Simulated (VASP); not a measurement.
# TiO2 in VASP: single point with PBE

Aim: the single point of TiO2 with PBE.

All numbers are computed with VASP 6.6.1; they aren't measurements. Logs are shortened: lines on timing, memory, paths and dates and some standing lists are left out, and cuts for length are marked.

## 1. The cell of the first run

The cell holds a slab with vacuum, 15 atoms: a = 3.799 Å, b = 3.799 Å, c = 25.541 Å, α = 90.00°, β = 90.00°, γ = 90.00°.

## 2. Single point, PBE

INCAR

```
ALGO = Normal
DIPOL = 0.5 0.5 0.500
EDIFF = 1E-6
ENCUT = 520
GGA = PE
GGA_COMPAT = F
IDIPOL = 3
ISIF = 2
ISMEAR = 0
LASPH = T
LCHARG = F
LDIPOL = T
LREAL = F
LWAVE = F
NBANDS = 73
NELM = 120
NELMDL = -8
PREC = Accurate
SIGMA = 0.05
```

KPOINTS

```
k-points
0
Gamma
  7 7 1
```

POSCAR

```
TiO2
1.0
    3.7992165382      0.0000000000      0.0000000000
    0.0000000000      3.7992165382      0.0000000000
    0.0000000000      0.0000000000     25.5407559876
O Ti
10 5
Direct
    0.5000000000      0.0000000000      0.2931400804
    0.0000000000      0.5000000000      0.3274157043
    0.5000000000      0.5000000000      0.3883504895
    0.0000000000      0.0000000000      0.4216578088
    0.0000000000      0.5000000000      0.4833745341
    0.5000000000      0.0000000000      0.5166254653
    0.0000000000      0.0000000000      0.5783421922
    0.5000000000      0.5000000000      0.6116495104
    0.5000000000      0.0000000000      0.6725842968
    0.0000000000      0.5000000000      0.7068599197
    0.5000000000      0.5000000000      0.3126099988
    0.0000000000      0.5000000000      0.4047527525
    0.0000000000      0.0000000000      0.4999999998
    0.5000000000      0.0000000000      0.5952472470
    0.5000000000      0.5000000000      0.6873900004
```

Potentials or basis: VASP PAW PBE potentials, release 64 (O, Ti_sv).

Started as:

```
$ cat potpaw_PBE.64/O/POTCAR potpaw_PBE.64/Ti_sv/POTCAR > POTCAR
$ mpirun -np 1 vasp_std > vasp.out
```

OUTCAR:

```text
EDIFF = 1E-6
   ENCUT = 520
   GGA = PE
   ISIF = 2
   ISMEAR = 0
   LASPH = T
   LREAL = F
   NELM = 120
   NELMDL = -8
   PREC = Accurate

 ion  position               nearest neighbor table
   1  0.500  0.000  0.293-  11 1.96  11 1.96
   2  0.000  0.500  0.327-  11 1.94  11 1.94  12 1.98
   3  0.500  0.500  0.388-  11 1.93  12 1.95  12 1.95
   4  0.000  0.000  0.422-  12 1.95  12 1.95  13 2.00
   5  0.000  0.500  0.483-  13 1.95  13 1.95  12 2.01
   6  0.500  0.000  0.517-  13 1.95  13 1.95  14 2.01
   7  0.000  0.000  0.578-  14 1.95  14 1.95  13 2.00
   8  0.500  0.500  0.612-  15 1.93  14 1.95  14 1.95
   9  0.500  0.000  0.673-  15 1.94  15 1.94  14 1.98
  10  0.000  0.500  0.707-  15 1.96  15 1.96
  11  0.500  0.500  0.313-   3 1.93   2 1.94   2 1.94   1 1.96   1 1.96
  12  0.000  0.500  0.405-   3 1.95   3 1.95   4 1.95   4 1.95   2 1.98   5 2.01
  13  0.000  0.000  0.500-   6 1.95   6 1.95   5 1.95   5 1.95   4 2.00   7 2.00
  14  0.500  0.000  0.595-   8 1.95   8 1.95   7 1.95   7 1.95   9 1.98   6 2.01
  15  0.500  0.500  0.687-   8 1.93   9 1.94   9 1.94  10 1.96  10 1.96

  LATTYP: Found a simple tetragonal cell.
 ALAT       =     3.7992165382
 C/A-ratio  =     6.7226376098

  Lattice vectors:

 A1 = (   3.7992165382,   0.0000000000,   0.0000000000)
 A2 = (   0.0000000000,   3.7992165382,   0.0000000000)
 A3 = (   0.0000000000,   0.0000000000,  25.5407559876)

Analysis of symmetry for initial positions (statically):
=====================================================================
 Subroutine PRICEL returns:
 Original cell was already a primitive cell.

 Routine SETGRP: Setting up the symmetry group for a
 simple tetragonal supercell.

 Subroutine GETGRP returns: Found  8 space group operations
 (whereof  8 operations were pure point group operations)
 out of a pool of 16 trial point group operations.

The static configuration has the point symmetry D_2d.

Analysis of symmetry for dynamics (positions and initial velocities):
=====================================================================
 Subroutine PRICEL returns:
 Original cell was already a primitive cell.

 Routine SETGRP: Setting up the symmetry group for a
 simple tetragonal supercell.

 Subroutine GETGRP returns: Found  8 space group operations
 (whereof  8 operations were pure point group operations)
 out of a pool of 16 trial point group operations.

[... 131 lines left out ...]
     AMIX_MAG =   1.60;   BMIX_MAG =  1.00
  volume/ion in A,a.u.               =      24.58       165.85
  Fermi-wavevector in a.u.,A,eV,Ry     =   1.126146  2.128107 17.254969  1.268204
  Thomas-Fermi vector in A             =   2.262826
   LORBIT       =      0    0 simple, 1 ext, 2 COOP (PROOUT), +10 PAW based schemes
   GGA     = PE    functional components
   LHFCALC =     F    Hartree Fock is set to
   AEXX    =    0.0000 exact exchange contribution
   IVDW    =     0    specifies the selected vdW correction
   LEPSILON=     F    determine dielectric tensor
   LRPA    =     F    only Hartree local field effects (RPA)
 non-spin polarized calculation
 Gauss-broadening in eV      SIGMA  =   0.05
  energy-cutoff  :      520.00
  volume of cell :      368.66
 maximum number of plane-waves:      9959
   NGX = 15   NGY = 15   NGZ = 95

 number of electron     119.9999973 magnetization

 dipolmoment           0.000000      0.000000      0.000000 electrons x Angstroem

 Free energy of the ion-electron system (eV)
  ---------------------------------------------------
  ext. energy  EPLUGINS =         0.00000000
  ---------------------------------------------------
  free energy    TOTEN  =      -132.81815288 eV

  energy without entropy =     -132.81815288  energy(sigma->0) =     -132.81815288

 E-fermi :  -1.1793     XC(G=0):  -5.5571

 val. band max:       -1.5062610060   @ k =   0.4286   0.4286   0.0000
 cond. band min:      -0.0744574050   @ k =   0.0000   0.0000   0.0000
 fundamental gap:      1.4318036010
 Fermi energy:        -1.1792771266

 k-point     1 :       0.0000    0.0000    0.0000
  band No.  band energies     occupation
      1     -58.6955      2.00000
      2     -58.6863      2.00000
      3     -58.6527      2.00000
      4     -58.3588      2.00000
      5     -58.3588      2.00000
      6     -35.0921      2.00000
[... 739 lines left out ...]
     71       2.4074      0.00000
     72       2.4154      0.00000
 [bands above 72 left out]

------------------------ aborting loop because EDIFF is reached ----------------------------------------

 vacuum level on the upper side and lower side of the slab       (xc-potential included)        -0.124        -0.124

  FORCE on cell =-STRESS in cart. coord.  units (eV):
  Direction    XX          YY          ZZ          XY          YZ          ZX
  --------------------------------------------------------------------------------------
  -------------------------------------------------------------------------------------
  Total       -6.1175179     -6.1175179      0.6766599      0.0000000      0.0000000      0.0000000
  in kB      -26.5866726    -26.5866726      2.9407571      0.0000000      0.0000000      0.0000000
  external PRESSURE =     -16.7441960 kB  Pullay stress =       0.0000000 kB

 VOLUME and BASIS-vectors are now :
 -----------------------------------------------------------------------------
  energy-cutoff  :      520.00
  volume of cell :      368.66
      direct lattice vectors                 reciprocal lattice vectors
     3.799216538  0.000000000  0.000000000     0.263212162  0.000000000  0.000000000
     0.000000000  3.799216538  0.000000000     0.000000000  0.263212162  0.000000000
     0.000000000  0.000000000 25.540755988     0.000000000  0.000000000  0.039153109

 POSITION                                       TOTAL-FORCE (eV/Angst)
 -----------------------------------------------------------------------------------
      1.89961      0.00000      7.48702         0.000000     -0.000000     -0.019885
      0.00000      1.89961      8.36244         0.000000     -0.000000     -0.016649
      1.89961      1.89961      9.91877         0.000000      0.000000      0.036145
      0.00000      0.00000     10.76946         0.000000     -0.000000     -0.020309
      0.00000      1.89961     12.34575        -0.000000     -0.000000      0.021186
      1.89961      0.00000     13.19500        -0.000000     -0.000000     -0.021186
      0.00000      0.00000     14.77130         0.000000     -0.000000      0.020309
      1.89961      1.89961     15.62199         0.000000     -0.000000     -0.036145
      1.89961      0.00000     17.17831         0.000000     -0.000000      0.016649
      0.00000      1.89961     18.05374        -0.000000     -0.000000      0.019885
      1.89961      1.89961      7.98430         0.000000     -0.000000     -0.075491
      0.00000      1.89961     10.33769         0.000000     -0.000000      0.004602
      0.00000      0.00000     12.77038         0.000000     -0.000000      0.000000
      1.89961      0.00000     15.20306         0.000000     -0.000000     -0.004602
      1.89961      1.89961     17.55646        -0.000000      0.000000      0.075491
 -----------------------------------------------------------------------------------
    total drift:                                0.000000      0.000000      0.000041

  FREE ENERGIE OF THE ION-ELECTRON SYSTEM (eV)
  ---------------------------------------------------
  free  energy   TOTEN  =      -132.8181528818 eV

  energy  without entropy=     -132.8181528818  energy(sigma->0) =     -132.81815288

 vacuum level on the upper side and lower side of the slab         4.635         4.635
```

stdout:

```text
POSCAR found type information on POSCAR O Ti
 POSCAR found :  2 types and      15 ions
 scaLAPACK will be used
 LDA part: xc-table for (Slater+PW92), standard interpolation
 POSCAR, INCAR and KPOINTS ok, starting setup
 FFT: planning ... GRIDC
 FFT: planning ... GRID_SOFT
 FFT: planning ... GRID
 WAVECAR not read
 entering main loop
```

Wall time 10 min (1 thread of Oxide Virtual Turin-like, shared host); peak memory 0.45 GiB.

What came out:

| Item | Value |
| --- | --- |
| Free energy | -132.8182 eV |
| Largest force | 0.075 eV/Å |
| Band gap on the k mesh | 1.43 eV (least direct gap 1.77 eV) |

Forces in eV/Å, atoms in the order of the input:
```
O    0.000  0.000 -0.020
O    0.000  0.000 -0.017
O    0.000  0.000  0.036
O    0.000  0.000 -0.020
O    0.000  0.000  0.021
O    0.000  0.000 -0.021
O    0.000  0.000  0.020
O    0.000  0.000 -0.036
O    0.000  0.000  0.017
O    0.000  0.000  0.020
Ti   0.000  0.000 -0.075
Ti   0.000  0.000  0.005
Ti   0.000  0.000  0.000
Ti   0.000  0.000 -0.005
Ti   0.000  0.000  0.075
```
